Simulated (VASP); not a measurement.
# Ge: single point with PBEsol

Crystal: Ge.

```
Ge
1.0
     0.00000    2.83788    2.83788
     2.83788    0.00000    2.83788
     2.83788    2.83788    0.00000
Ge
2
Cartesian
  0.0000 0.0000 0.0000
  1.4189 1.4189 1.4189
```

| Item | Value |
| --- | --- |
| Program | VASP 6.6.1 |
| Task | single point |
| Functional | PBEsol |
| Potentials or basis | VASP PAW PBE potentials, release 64 (Ge_d) |
| Cutoff | 500 eV |
| k mesh | 12 × 12 × 12 |
| Occupations | gaussian, width 0.1 eV |
| Spin | no spin polarisation |
| Dipole correction | no |
| Further INCAR settings | ALGO = Normal; EDIFF = 1e-06; NBANDS = 21 |

```json
{"Pressure": "-0.5 GPa", "Band gap on the k mesh": "zero (filled and empty bands touch)"}
```

Levels at points of the mesh, in eV from the Fermi level:
| k point | band 12 | band 13 | band 14 | band 15 | band 16 | band 17 |
| --- | --- | --- | --- | --- | --- | --- |
| (0.00, 0.00, 0.00) | -0.10 | -0.01 | -0.01 | -0.01 | 2.52 | 2.52 |
| (0.50, 0.00, 0.00) | -7.59 | -1.40 | -1.40 | 0.09 | 3.70 | 3.70 |
| (0.50, 0.50, 0.00) | -8.87 | -3.06 | -3.06 | 0.67 | 0.67 | 9.40 |

Run time: 77 s on 1 thread of Intel Xeon 8481C, on a shared host, peak memory 0.2 GiB.

Caveat: semilocal functionals underestimate gaps, and a narrow one can read as zero; the PAW data sets were made with another functional, which shifts forces and pressure a little.
